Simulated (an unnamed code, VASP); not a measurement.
## WSe2: VASP beside the unnamed code

INCAR

```
SYSTEM = WSe2
PREC = Accurate
ENCUT = 600
EDIFF = 1E-6
ISMEAR = -1
SIGMA = 0.1
LREAL = .FALSE.
LASPH = .TRUE.
NELM = 60
ALGO = Normal
ISIF = 3
LWAVE = .FALSE.
LCHARG = .FALSE.
GGA = CA
IBRION = 2
NSW = 100
EDIFFG = -0.002
```

The input KPOINTS:

```
regular mesh
0
G
  8 8 2
  0 0 0
```

File POSCAR:

```
WSe2
1.0
    3.2900000000      0.0000000000      0.0000000000
   -1.6450000000      2.8492235785      0.0000000000
    0.0000000000      0.0000000000     12.9700000000
W Se
2 4
Direct
    0.3333333333      0.6666666667      0.2500000000
    0.6666666667      0.3333333333      0.7500000000
    0.3333333333      0.6666666667      0.6210000000
    0.6666666667      0.3333333333      0.1210000000
    0.3333333333      0.6666666667      0.8790000000
    0.6666666667      0.3333333333      0.3790000000
```

Input for the unnamed code:

```yaml
crystal:
  lattice:
    - [3.29000000002, 0.0, 0.0]
    - [-1.64500000001, 2.84922357847, 0.0]
    - [0.0, 0.0, 12.97]
  atoms:
    - { symbol: W, position: [0.333333333333, 0.666666666667, 0.25] }
    - { symbol: W, position: [0.666666666667, 0.333333333333, 0.75] }
    - { symbol: Se, position: [0.333333333333, 0.666666666667, 0.621] }
    - { symbol: Se, position: [0.666666666667, 0.333333333333, 0.121] }
    - { symbol: Se, position: [0.333333333333, 0.666666666667, 0.879] }
    - { symbol: Se, position: [0.666666666667, 0.333333333333, 0.379] }
kpoints:
  mp_grid: { grid: [8, 8, 2] }
scf:
  occupations: { method: fermi_dirac, width: 0.1 }
hamiltonian:
  xc: lda
  pseudopotentials: { kind: paw }
relax:
  f_tol: 0.002
  max_steps: 80
  cell: {}
output:
  forces: true
  stress: true
  write_density: true
  write_potential: true
  elf: true
  volumetric_format: npy
```

Alike in both runs: task relaxation of cell and atoms; functional LDA; k mesh 8 × 8 × 2; occupations fermi-dirac, width 0.1 eV; no spin polarisation.

|  | VASP | unnamed code |
| --- | --- | --- |
| version | VASP 6.6.1 | unnamed code |
| potentials or method | VASP PAW LDA potentials, release 64 (W_sv, Se) | PAW with the unnamed code's default frozen-core files, scalar-relativistic |
| plane-wave cutoff (eV) | 600 | 420 |
| valence electrons in the cell | 52 | 92 |

|  | VASP | unnamed code | unnamed code less VASP |
| --- | --- | --- | --- |
| relaxed volume (Å³/atom) | 19.62 | 19.55 | -0.073 |
| relaxed length of the cell vector where the two differ most in proportion (Å) | 3.255 | 3.250 | -0.0054 |

LDA's correlation is that of Perdew and Zunger in VASP and of Perdew and Wang (1992) in the unnamed code. VASP's potentials hold 52 valence electrons a cell and the unnamed code's 92, so a difference there can come from the potentials and not from the codes.

Neither program's run includes spin-orbit coupling.

Run times:

- unnamed code: 19 s of wall time on 2 threads of an Intel Xeon Platinum 8488C (Sapphire Rapids), started by `dft run input.yaml --threads 2 --pin off --max-ram 6144MiB --backend cpu --events-out ev --progress --plain --runs-dir out`.

Each run was timed once on a host shared with other jobs, which can slow it. The unnamed code's time covers its whole relaxation, of 6 steps. The unnamed code was a development build.
